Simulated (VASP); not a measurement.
# WSeS (m.b) in VASP: single point with PBEsol+D3(BJ)

Aim: the single point of WSeS (m.b) with PBEsol+D3(BJ).

Program: VASP 6.6.1. These are calculated values, not measurements. Logs are shortened: lines on timing, memory, paths and dates and some standing lists are left out, and cuts for length are marked.

### 1 The cell of the first run

The cell holds a slab with vacuum, 3 atoms: a = 3.153 Å, b = 3.153 Å, c = 24.540 Å, α = 90.00°, β = 90.00°, γ = 120.00°.

### 2 Single point, PBEsol+D3(BJ)

Input file INCAR:

```
PREC = Accurate
ENCUT = 400
EDIFF = 1E-6
ISMEAR = 0
SIGMA = 0.04
LREAL = F
LASPH = T
NELM = 120
ALGO = Normal
ISIF = 2
LWAVE = F
LCHARG = F
LDIPOL = T
IDIPOL = 3
DIPOL = 0.5 0.5 0.619
GGA = PS
IVDW = 12
NBANDS = 20
GGA_COMPAT = F
NELMDL = -8
```

Input file KPOINTS:

```
Automatic mesh
0
Gamma
  12 12 1
```

Input file POSCAR:

```
WSeS
1.0
    3.1525916915      0.0000000000      0.0000000000
   -1.5762958458      2.7302244926      0.0000000000
    0.0000000000      0.0000000000     24.5400000000
S W Se
1 1 1
Direct
    0.0000000000      0.0000000000      0.5540369172
    0.3333333333      0.6666666667      0.6169963145
    0.0000000000      0.0000000000      0.6872585761
```

Potentials or basis: VASP PAW PBE potentials, release 64 (S, W_sv, Se).

Command:

```bash
cat potpaw_PBE.64/S/POTCAR potpaw_PBE.64/W_sv/POTCAR potpaw_PBE.64/Se/POTCAR > POTCAR
mpirun -np 1 vasp_std > vasp.out
```

OUTCAR:

```text
PREC = Accurate
   ENCUT = 400
   EDIFF = 1E-6
   ISMEAR = 0
   LREAL = F
   LASPH = T
   NELM = 120
   ISIF = 2
   GGA = PS
   IVDW = 12
   NELMDL = -8
 IVDW          = 12

 ion  position               nearest neighbor table
   1  0.000  0.000  0.554-   2 2.39   2 2.39   2 2.39
   2  0.333  0.667  0.617-   1 2.39   1 2.39   1 2.39   3 2.51   3 2.51   3 2.51
   3  0.000  0.000  0.687-   2 2.51   2 2.51   2 2.51

  LATTYP: Found a hexagonal cell.
 ALAT       =     3.1525916915
 C/A-ratio  =     7.7840717738

  Lattice vectors:

 A1 = (   3.1525916915,   0.0000000000,   0.0000000000)
 A2 = (  -1.5762958458,   2.7302244926,   0.0000000000)
 A3 = (   0.0000000000,   0.0000000000,  24.5400000000)

Analysis of symmetry for initial positions (statically):
=====================================================================
 Subroutine PRICEL returns:
 Original cell was already a primitive cell.

 Routine SETGRP: Setting up the symmetry group for a
 hexagonal supercell.

 Subroutine GETGRP returns: Found  6 space group operations
 (whereof  6 operations were pure point group operations)
 out of a pool of 24 trial point group operations.

The static configuration has the point symmetry C_3v.

Analysis of symmetry for dynamics (positions and initial velocities):
=====================================================================
 Subroutine PRICEL returns:
 Original cell was already a primitive cell.

 Routine SETGRP: Setting up the symmetry group for a
 hexagonal supercell.

 Subroutine GETGRP returns: Found  6 space group operations
 (whereof  6 operations were pure point group operations)
 out of a pool of 24 trial point group operations.

The dynamic configuration has the point symmetry C_3v.

 Subroutine INISYM returns: Found  6 space group operations
 (whereof  6 operations are pure point group operations),
 and found     1 'primitive' translations

----------------------------------------------------------------------------------------

                                     Primitive cell

  volume of cell :     211.2227

  direct lattice vectors                    reciprocal lattice vectors
     3.152591692  0.000000000  0.000000000     0.317199339  0.183135124  0.000000000
    -1.576295846  2.730224493  0.000000000     0.000000000  0.366270247  0.000000000
     0.000000000  0.000000000 24.540000000     0.000000000  0.000000000  0.040749796

  length of vectors
     3.152591692  3.152591692 24.540000000     0.366270247  0.366270247  0.040749796

  position of ions in fractional coordinates (direct lattice)
     0.000000000  0.000000000  0.554036917
     0.333333333  0.666666667  0.616996314
     0.000000000  0.000000000  0.687258576

  ion indices of the primitive-cell ions
   primitive index   ion index
                 1           1
                 2           2
                 3           3

----------------------------------------------------------------------------------------

 KPOINTS: Automatic mesh

Automatic generation of k-mesh.
 Grid dimensions read from file:
 generate k-points for:   12   12    1

 Generating k-lattice:

  Cartesian coordinates                     Fractional coordinates (reciprocal lattice)
     0.026433278  0.015261260  0.000000000     0.083333333  0.000000000  0.000000000
     0.000000000  0.030522521  0.000000000     0.000000000  0.083333333  0.000000000
     0.000000000  0.000000000  0.040749796     0.000000000  0.000000000  1.000000000

  Length of vectors
     0.030522521  0.030522521  0.040749796

  Shift w.r.t. Gamma in fractional coordinates (k-lattice)
     0.000000000  0.000000000  0.000000000

 Subroutine IBZKPT returns following result:
 ===========================================

 Found     19 irreducible k-points:

 Following reciprocal coordinates:
            Coordinates               Weight
  0.000000  0.000000  0.000000      1.000000
  0.083333  0.000000  0.000000      6.000000
  0.166667  0.000000  0.000000      6.000000
  0.250000  0.000000  0.000000      6.000000
  0.333333  0.000000  0.000000      6.000000
  0.416667  0.000000  0.000000      6.000000
[... 11 lines left out ...]
  0.333333  0.250000  0.000000     12.000000
  0.333333  0.333333  0.000000      2.000000
   k-points           NKPTS =     19   k-points in BZ     NKDIM =     19   number of bands    NBANDS=     20
   number of dos      NEDOS =    301   number of ions     NIONS =      3
   total plane-waves  NPLWV =  92160
   dimension x,y,z NGX =    24 NGY =   24 NGZ =  160
   dimension x,y,z NGXF=    48 NGYF=   48 NGZF=  320
   ions per type =               1   1   1
   NGX,Y,Z   is equivalent  to a cutoff of  12.66, 12.66, 10.84 a.u.
   NGXF,Y,Z  is equivalent  to a cutoff of  25.31, 25.31, 21.68 a.u.
 SYSTEM =  unknown system
   PREC   = accura    normal or accurate (medium, high low for compatibility)
   ISTART =      0    job   : 0-new  1-cont  2-samecut
   ICHARG =      2    charge: 1-file 2-atom 10-const
   ISPIN  =      1    spin polarized calculation?
   LNONCOLLINEAR =      F non collinear calculations
   LSORBIT =      F    spin-orbit coupling
   LASPH  =      T    aspherical Exc in radial PAW
   ENCUT  =  400.0 eV  29.40 Ry    5.42 a.u.   5.14  5.14 40.02*2*pi/ulx,y,z
   NELM   =    120;   NELMIN=  2; NELMDL= -8     # of ELM steps
   EDIFF  = 0.1E-05   stopping-criterion for ELM
   LREAL  =      F    real-space projection
   EDIFFG = 0.1E-04   stopping-criterion for IOM
   NSW    =      0    number of steps for IOM
   IBRION =     -1    ionic relax: 0-MD 1-quasi-New 2-CG
   NFREE  =      0    steps in history (QN), initial steepest desc. (CG)
   ISIF   =      2    stress and relaxation
   ISYM   =      2    0-nonsym 1-usesym 2-fastsym
   POTIM  = 0.5000    time-step for ionic-motion
   TEBEG  =    0.0;   TEEND  =   0.0 temperature during run
   PSTRESS=    0.0 pullay stress
   NELECT =      26.0000    total number of electrons
   NUPDOWN=      -1.0000    fix difference up-down
   EMIN   =  10.00;   EMAX   =-10.00  energy-range for DOS
   EFERMI =   0.00;   METHOD = LEGACY
   ISMEAR =     0;   SIGMA  =   0.04  broadening in eV -4-tet -1-fermi 0-gaus
   EFERMI_NEDOS =   21; number of points for ismear=-14 and -15
   IALGO  =     38    algorithm
   IMIX   =      4    mixing-type and parameters
     AMIX     =   0.40;   BMIX     =  1.00
     AMIX_MAG =   1.60;   BMIX_MAG =  1.00
  volume/ion in A,a.u.               =      70.41       475.13
  Fermi-wavevector in a.u.,A,eV,Ry     =   0.814365  1.538927  9.023251  0.663190
  Thomas-Fermi vector in A             =   1.924259
   LORBIT       =      0    0 simple, 1 ext, 2 COOP (PROOUT), +10 PAW based schemes
   GGA     = PS    functional components
   LHFCALC =     F    Hartree Fock is set to
   AEXX    =    0.0000 exact exchange contribution
   IVDW    =    12    specifies the selected vdW correction
   LEPSILON=     F    determine dielectric tensor
   LRPA    =     F    only Hartree local field effects (RPA)
 non-spin polarized calculation
 Gauss-broadening in eV      SIGMA  =   0.04
  energy-cutoff  :      400.00
  volume of cell :      211.22
 maximum number of plane-waves:      3862
 NGX is ok and might be reduce to    24
   NGX = 11   NGY = 11   NGZ = 81

 dipolmoment           0.000000      0.000000      0.000019 electrons x Angstroem

 number of electron      25.9999996 magnetization

 dipolmoment           0.000000      0.000000     -0.033102 electrons x Angstroem

 Free energy of the ion-electron system (eV)
  ---------------------------------------------------
  ext. energy  EPLUGINS =         0.00000000
  ---------------------------------------------------
  free energy    TOTEN  =       -24.18155807 eV

  energy without entropy =      -24.18155807  energy(sigma->0) =      -24.18155807

 E-fermi :  -1.9290     XC(G=0):  -3.3078

 val. band max:       -2.2632807151   @ k =   0.3333   0.3333   0.0000
 cond. band min:      -0.5083948162   @ k =   0.1667   0.1667   0.0000
 fundamental gap:      1.7548858990
 Fermi energy:        -1.9290281899

 k-point     1 :       0.0000    0.0000    0.0000
  band No.  band energies     occupation
      1     -76.0783      2.00000
      2     -40.3984      2.00000
      3     -40.1602      2.00000
      4     -40.1602      2.00000
      5     -17.3726      2.00000
      6     -15.7948      2.00000
[... 12 lines left out ...]
     19       3.0647      0.00000
     20       3.1474      0.00000

 k-point     2 :       0.0833    0.0000    0.0000
  band No.  band energies     occupation
      1     -76.0770      2.00000
      2     -40.3937      2.00000
      3     -40.1857      2.00000
      4     -40.1661      2.00000
      5     -17.2506      2.00000
      6     -15.7377      2.00000
[... 12 lines left out ...]
     19       3.2806      0.00000
     20       3.3085      0.00000

 k-point     3 :       0.1667    0.0000    0.0000
  band No.  band energies     occupation
      1     -76.0734      2.00000
      2     -40.3807      2.00000
      3     -40.2547      2.00000
      4     -40.1821      2.00000
      5     -16.9004      2.00000
      6     -15.5750      2.00000
[... 12 lines left out ...]
     19       3.7009      0.00000
     20       3.7539      0.00000

 k-point     4 :       0.2500    0.0000    0.0000
  band No.  band energies     occupation
      1     -76.0686      2.00000
      2     -40.3630      2.00000
      3     -40.3476      2.00000
      4     -40.2040      2.00000
      5     -16.3711      2.00000
      6     -15.3337      2.00000
[... 314 lines left out ...]
 k-point    18 :       0.3333    0.2500    0.0000
  band No.  band energies     occupation
      1     -76.0571      2.00000
      2     -40.4656      2.00000
      3     -40.3551      2.00000
      4     -40.3207      2.00000
      5     -14.7462      2.00000
      6     -14.5794      2.00000
[... 12 lines left out ...]
     19       5.3985      0.00000
     20       6.6641      0.00000

 k-point    19 :       0.3333    0.3333    0.0000
  band No.  band energies     occupation
      1     -76.0564      2.00000
      2     -40.4358      2.00000
      3     -40.4004      2.00000
      4     -40.3184      2.00000
      5     -14.6466      2.00000
      6     -14.5106      2.00000
[... 12 lines left out ...]
     19       4.8155      0.00000
     20       6.9324      0.00000

------------------------ aborting loop because EDIFF is reached ----------------------------------------

 vacuum level on the upper side and lower side of the slab       (xc-potential included)        -0.354         0.327

 Edisp (eV)   -0.83181

 E8    (eV) :    -0.5710

  FORCE on cell =-STRESS in cart. coord.  units (eV):
  Direction    XX          YY          ZZ          XY          YZ          ZX
  --------------------------------------------------------------------------------------
  -------------------------------------------------------------------------------------
  Total       1.03774     1.03774     0.31226    -0.00000     0.00000    -0.00000
  in kB       7.87152     7.87152     2.36860    -0.00000     0.00000    -0.00000
  external pressure =        6.04 kB  Pullay stress =        0.00 kB

 VOLUME and BASIS-vectors are now :
 -----------------------------------------------------------------------------
  energy-cutoff  :      400.00
  volume of cell :      211.22
      direct lattice vectors                 reciprocal lattice vectors
     3.152591692  0.000000000  0.000000000     0.317199339  0.183135124  0.000000000
    -1.576295846  2.730224493  0.000000000     0.000000000  0.366270247  0.000000000
     0.000000000  0.000000000 24.540000000     0.000000000  0.000000000  0.040749796

 POSITION                                       TOTAL-FORCE (eV/Angst)
 -----------------------------------------------------------------------------------
      0.00000      0.00000     13.59607        -0.000000      0.000000     -0.136602
     -0.00000      1.82015     15.14109         0.000000     -0.000000      0.060462
      0.00000      0.00000     16.86533        -0.000000      0.000000      0.076140
 -----------------------------------------------------------------------------------
    total drift:                                0.000000      0.000000     -0.000129

  FREE ENERGIE OF THE ION-ELECTRON SYSTEM (eV)
  ---------------------------------------------------
  free  energy   TOTEN  =       -25.0133693237 eV

  energy  without entropy=      -25.0133693237  energy(sigma->0) =      -25.01336932

 vacuum level on the upper side and lower side of the slab         2.713         3.420
```

Run time: 45 s. Hardware: 1 thread of Intel Xeon 6975P-C (Granite Rapids), shared host; peak memory 0.32 GiB.

What came out:

```yaml
Free_energy: -25.0134 eV
Largest_force: 0.137 eV/Å
Band_gap_on_the_k_mesh: 1.75 eV, indirect (least direct gap 2.07 eV)
Dispersion_energy_per_atom: -0.277 eV
```

Forces in eV/Å, atoms in the order of the input:
```
S    0.000  0.000 -0.137
W    0.000  0.000  0.060
Se   0.000  0.000  0.076
```

Levels at points of the mesh, in eV from the valence-band top:
```tsv
k point	band 9	band 10	band 11	band 12	band 13	band 14	band 15	band 16	band 17	band 18
(0.00, 0.00, 0.00)	-2.60	-2.51	-1.07	-1.07	-0.33	3.19	3.19	3.47	3.47	4.55
(0.50, 0.00, 0.00)	-4.43	-3.20	-2.32	-0.99	-0.78	3.05	3.15	4.01	4.83	5.11
```

Caveat: the PAW data sets were made with another functional, which shifts forces and pressure a little; spin-orbit coupling is left out, which moves the levels of the heavy elements.
